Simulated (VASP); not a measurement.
# HO16 (a cell with a defect) in VASP: a series of runs

HO16 (a cell with a defect) is run at these levels: PBE; tasks: single point.

All numbers are computed with VASP 6.6.1; they aren't measurements. Logs are shortened: lines on timing, memory, paths and dates and some standing lists are left out, and cuts for length are marked.

## (1) The cell of the first run

The cell holds a defect, 17 atoms: a = 7.518 Å, b = 7.518 Å, c = 7.518 Å, α = 44.16°, β = 44.16°, γ = 44.16°.

## (2) Single point, PBE, collinear spin

INCAR

```
ALGO = Normal
EDIFF = 1E-7
ENCUT = 520
GGA = PE
ISIF = 2
ISMEAR = -1
ISPIN = 2
LASPH = True
LCHARG = True
LELF = True
LORBIT = 11
LREAL = Auto
LVHAR = True
LWAVE = False
MAGMOM = 0.11 0 0 -0.33 0 -0.53 -0.09 0 0 0 -0.54 0 -0.38 0 0 0.12 0
NBANDS = 66
NELM = 150
PREC = Accurate
SIGMA = 0.02
```

KPOINTS

```
k-points
0
Gamma
  2 2 2
```

POSCAR

```
HO16
1.0
    2.8260000000      1.6315920000      6.7733330000
   -2.8260000000      1.6315920000      6.7733330000
    0.0000000000     -3.2631840000      6.7733330000
O H
16 1
Direct
    0.0307374390      0.2117353159     -0.1238310168
    0.5319944334      0.2655754666      0.5987736727
    0.0340018178      0.0674059226      0.4863826428
    0.5310823406      0.3665742019      1.0428799704
   -0.0447992269      0.7527237738     -0.0797552246
    0.4610861243      0.8644831519      0.5389485320
    0.0480069315      0.5360111778      0.5239297799
    0.4698497564      0.9474152200      1.0078188044
    0.5263810675      0.0080866584      0.0676435242
    0.9948907268      0.4803825881      0.4372858344
    0.5592837723     -0.0704756049      0.5517725925
    0.9232549028      0.6673808760      0.8554125699
    0.5718946350      0.4467000136      0.1022715483
    0.9574437709      0.9800552358      0.4739873324
    0.5857757872      0.3554856244      0.6321294138
    0.9520755524      1.1040571518      0.8911755117
    0.1718317167      0.3403030543      0.3654390911
```

Potentials or basis: VASP PAW PBE potentials, release 64 (O, H).

The run is started by

```sh
cat potpaw_PBE.64/O/POTCAR potpaw_PBE.64/H/POTCAR > POTCAR
mpirun -np 1 vasp_std > vasp.out
```

OUTCAR:

```text
EDIFF = 1E-7
   ENCUT = 520
   GGA = PE
   ISIF = 2
   ISMEAR = -1
   ISPIN = 2
   LASPH = True
   LORBIT = 11
   LREAL = Auto
   NELM = 150
   PREC = Accurate

 ion  position               nearest neighbor table
   1  0.031  0.212  0.876-  16 1.22   7 1.92
   2  0.532  0.266  0.599-  15 1.21
   3  0.034  0.067  0.486-  14 1.22
   4  0.531  0.367  0.043-  13 1.23
   5  0.955  0.753  0.920-  12 1.24
   6  0.461  0.864  0.539-  11 1.22
   7  0.048  0.536  0.524-  10 1.33   1 1.92
   8  0.470  0.947  0.008-   9 1.20
   9  0.526  0.008  0.068-   8 1.20
  10  0.995  0.480  0.437-  17 0.97   7 1.33
  11  0.559  0.930  0.552-   6 1.22
  12  0.923  0.667  0.855-   5 1.24
  13  0.572  0.447  0.102-   4 1.23
  14  0.957  0.980  0.474-   3 1.22
  15  0.586  0.355  0.632-   2 1.21
  16  0.952  0.104  0.891-   1 1.22
  17  0.172  0.340  0.365-  10 0.97

  LATTYP: Found a trigonal (rhomboedric) cell.
 ALAT       =     7.5184046435
 COS(alpha) =     0.7174320055

  Lattice vectors:

 A1 = (   2.8260000000,   1.6315920000,   6.7733330000)
 A2 = (  -2.8260000000,   1.6315920000,   6.7733330000)
 A3 = (   0.0000000000,  -3.2631840000,   6.7733330000)

Analysis of symmetry for initial positions (statically):
=====================================================================
 Subroutine PRICEL returns:
 Original cell was already a primitive cell.

 Routine SETGRP: Setting up the symmetry group for a
 trigonal (rhombohedral) supercell.

 Subroutine GETGRP returns: Found  1 space group operations
 (whereof  1 operations were pure point group operations)
 out of a pool of 12 trial point group operations.

The static configuration has the point symmetry C_1 .

Analysis of symmetry for dynamics (positions and initial velocities):
=====================================================================
 Subroutine PRICEL returns:
 Original cell was already a primitive cell.

 Routine SETGRP: Setting up the symmetry group for a
 trigonal (rhombohedral) supercell.

 Subroutine GETGRP returns: Found  1 space group operations
 (whereof  1 operations were pure point group operations)
 out of a pool of 12 trial point group operations.

The dynamic configuration has the point symmetry C_1 .

[... 157 lines left out ...]
  energy-cutoff  :      520.00
  volume of cell :      187.39
 maximum number of plane-waves:      5077
 NGX is ok and might be reduce to    56

 number of electron      97.0000000 magnetization      -2.9999996

 Free energy of the ion-electron system (eV)
  ---------------------------------------------------
  ext. energy  EPLUGINS =         0.00000000
  ---------------------------------------------------
  free energy    TOTEN  =       -81.42665209 eV

  energy without entropy =      -81.42665209  energy(sigma->0) =      -81.42665209

 E-fermi :   0.5885     XC(G=0):  -9.1945

 val. band max:        0.1890736119   @ k =   0.0000   0.5000   0.0000
 cond. band min:       0.9807853770   @ k =   0.0000   0.5000   0.5000
 fundamental gap:      0.7917117651
 Fermi energy:         0.5884534344

 spin component 1

 k-point     1 :       0.0000    0.0000    0.0000
  band No.  band energies     occupation
      1     -27.3684      1.00000
      2     -26.7379      1.00000
      3     -26.6153      1.00000
      4     -26.2558      1.00000
      5     -25.4501      1.00000
      6     -25.3817      1.00000
[... 493 lines left out ...]
     59       8.5381      0.00000
     60       9.1194      0.00000
 Fermi energy:         0.5884534344

 spin component 2

 k-point     1 :       0.0000    0.0000    0.0000
  band No.  band energies     occupation
      1     -27.3693      1.00000
      2     -26.7759      1.00000
      3     -26.5991      1.00000
      4     -26.4122      1.00000
      5     -26.2914      1.00000
      6     -25.9729      1.00000
[... 493 lines left out ...]
     59       8.3855      0.00000
     60       9.0762      0.00000
 [bands above 60 left out]

------------------------ aborting loop because EDIFF is reached ----------------------------------------

  FORCE on cell =-STRESS in cart. coord.  units (eV):
  Direction    XX          YY          ZZ          XY          YZ          ZX
  --------------------------------------------------------------------------------------
  -------------------------------------------------------------------------------------
  Total        6.4134645      5.7881371     16.8087143      0.5674745      1.2875266     -2.2740359
  in kB       54.8360139     49.4893770    143.7168455      4.8519855     11.0085311    -19.4433236
  external PRESSURE =      82.6807455 kB  Pullay stress =       0.0000000 kB

 VOLUME and BASIS-vectors are now :
 -----------------------------------------------------------------------------
  energy-cutoff  :      520.00
  volume of cell :      187.39
      direct lattice vectors                 reciprocal lattice vectors
     2.826000000  1.631592000  6.773333000     0.176928521  0.102149720  0.049212601
    -2.826000000  1.631592000  6.773333000    -0.176928521  0.102149720  0.049212601
     0.000000000 -3.263184000  6.773333000     0.000000000 -0.204299441  0.049212601

 POSITION                                       TOTAL-FORCE (eV/Angst)
 -----------------------------------------------------------------------------------
     -0.51150     -2.46348      7.57693        -0.173863     -0.371155      1.301974
      0.75290     -0.65260      9.45790         0.408146     -0.352698     -0.914303
     -0.09440     -1.42170      3.98130        -1.022569     -0.168396      0.696056
      0.46490      1.32468      6.37057         0.011478     -0.232960     -0.499153
      0.57220     -0.21629     17.80147         0.367494      0.034734     -0.828520
     -1.14000      0.40410     12.62900        -0.055993     -0.372222     -1.083258
[... 9 lines left out ...]
      2.39650     -1.18489     13.18977         0.076853      0.386505     -0.754300
     -0.47610     -0.35690      5.94410         0.825138      0.552448     -0.346302
 -----------------------------------------------------------------------------------
    total drift:                               -0.001426     -0.009560     -0.002797

  FREE ENERGIE OF THE ION-ELECTRON SYSTEM (eV)
  ---------------------------------------------------
  free  energy   TOTEN  =       -81.4266520866 eV

  energy  without entropy=      -81.4266520863  energy(sigma->0) =      -81.42665209

 total charge

# of ion       s       p       d       tot
------------------------------------------
    1        1.629   3.278   0.000   4.907
    2        1.629   3.290   0.000   4.920
    3        1.621   3.323   0.000   4.944
    4        1.618   3.309   0.000   4.927
    5        1.624   3.271   0.000   4.895
    6        1.616   3.314   0.000   4.931
[... 9 lines left out ...]
   16        1.625   3.313   0.000   4.938
   17        0.621   0.126   0.000   0.747
--------------------------------------------------
tot         26.561  53.034   0.000  79.595

 magnetization (x)

# of ion       s       p       d       tot
------------------------------------------
    1        0.001   0.163   0.000   0.163
    2       -0.001  -0.041   0.000  -0.042
    3       -0.000   0.021   0.000   0.020
    4       -0.005  -0.496   0.000  -0.502
    5       -0.000  -0.015   0.000  -0.015
    6       -0.010  -0.747   0.000  -0.757
[... 9 lines left out ...]
   16        0.001   0.180   0.000   0.181
   17        0.000  -0.002   0.000  -0.002
--------------------------------------------------
tot         -0.037  -2.431   0.000  -2.468
```

stdout:

```text
POSCAR found type information on POSCAR O H
 POSCAR found :  2 types and      17 ions
 scaLAPACK will be used
 LDA part: xc-table for (Slater+PW92), standard interpolation
 POSCAR, INCAR and KPOINTS ok, starting setup
 FFT: planning ... GRIDC
 FFT: planning ... GRID_SOFT
 FFT: planning ... GRID
 WAVECAR not read
 entering main loop
```

Run time: 16 min. Hardware: 1 thread of Intel Xeon 8259CL, shared host; peak memory 0.6 GiB.

Results:

```yaml
Free_energy: -81.4267 eV
Pressure: 8.3 GPa
Largest_force: 2.478 eV/Å
Band_gap_on_the_k_mesh: 0.79 eV
Net_moment: -3.00 μB per cell
Site_moments: O +0.16, -0.04, +0.02, -0.50, -0.01, -0.76, -0.12, -0.78, -0.57, +0.18 (each value once); H -0.00 μB
Valence_electrons_inside_the_program's_atomic_spheres: O 4.91, 4.92, 4.94, 4.93, 4.89, 4.85, 4.95, 5.05 (each value once); H 0.75
```

Forces on the atoms (eV/Å):
```
O   -0.174 -0.371  1.302
O    0.408 -0.353 -0.914
O   -1.023 -0.168  0.696
O    0.011 -0.233 -0.499
O    0.367  0.035 -0.829
O   -0.056 -0.372 -1.083
O    0.482 -0.113  0.173
O    0.467 -0.191 -2.426
O   -0.255  0.596  1.875
O   -0.957 -0.343 -0.217
O    0.021  0.140  1.251
O   -0.168 -0.713  0.530
O   -0.261  0.379  0.790
O    0.553  0.491 -1.257
O   -0.319  0.277  1.709
O    0.077  0.387 -0.754
H    0.825  0.552 -0.346
```

Levels at points of the mesh, in eV from the valence-band top:
Spin up:
```tsv
k point	band 43	band 44	band 45	band 46	band 47	band 48	band 49	band 50	band 51	band 52
(0.00, 0.00, 0.00)	-1.23	-1.09	-0.78	-0.43	-0.27	1.04	1.26	1.39	1.41	1.51
(0.50, 0.00, 0.00)	-1.13	-0.99	-0.90	-0.77	-0.49	0.85	0.93	1.28	1.37	1.68
(0.00, 0.50, 0.00)	-1.22	-1.13	-0.71	-0.50	-0.29	1.05	1.11	1.31	1.42	1.50
(0.00, 0.00, 0.50)	-1.23	-1.02	-0.85	-0.68	-0.59	0.92	1.17	1.22	1.52	1.59
(0.50, 0.50, 0.00)	-1.20	-0.99	-0.94	-0.73	-0.66	0.97	1.13	1.28	1.54	1.58
(0.50, 0.00, 0.50)	-1.30	-1.11	-0.74	-0.52	-0.24	1.08	1.15	1.26	1.34	1.57
(0.00, 0.50, 0.50)	-1.17	-0.93	-0.86	-0.80	-0.63	0.79	0.91	1.20	1.46	1.71
(0.50, 0.50, 0.50)	-1.45	-1.24	-0.83	-0.46	-0.26	0.97	1.30	1.38	1.46	1.56
```
Spin down:
```csv
k point,band 48,band 49,band 50,band 51,band 52,band 53
"(0.00, 0.00, 0.00)",-0.35,-0.23,-0.03,1.29,1.38,1.44
"(0.50, 0.00, 0.00)",-0.59,-0.47,-0.24,0.88,1.36,1.53
"(0.00, 0.50, 0.00)",-0.52,-0.43,0.00,1.04,1.32,1.36
"(0.00, 0.00, 0.50)",-0.55,-0.54,-0.09,0.97,1.28,1.48
"(0.50, 0.50, 0.00)",-0.67,-0.39,-0.07,0.98,1.28,1.48
"(0.50, 0.00, 0.50)",-0.54,-0.43,-0.02,1.08,1.28,1.35
"(0.00, 0.50, 0.50)",-0.78,-0.45,-0.18,0.87,1.35,1.52
"(0.50, 0.50, 0.50)",-0.39,-0.24,-0.05,1.29,1.38,1.44
```

Caveat: the k points lie up to 0.66 Å⁻¹ apart; the standard files for N, O and F lose accuracy on very short bonds.

(Continued in part 2 of 2.)
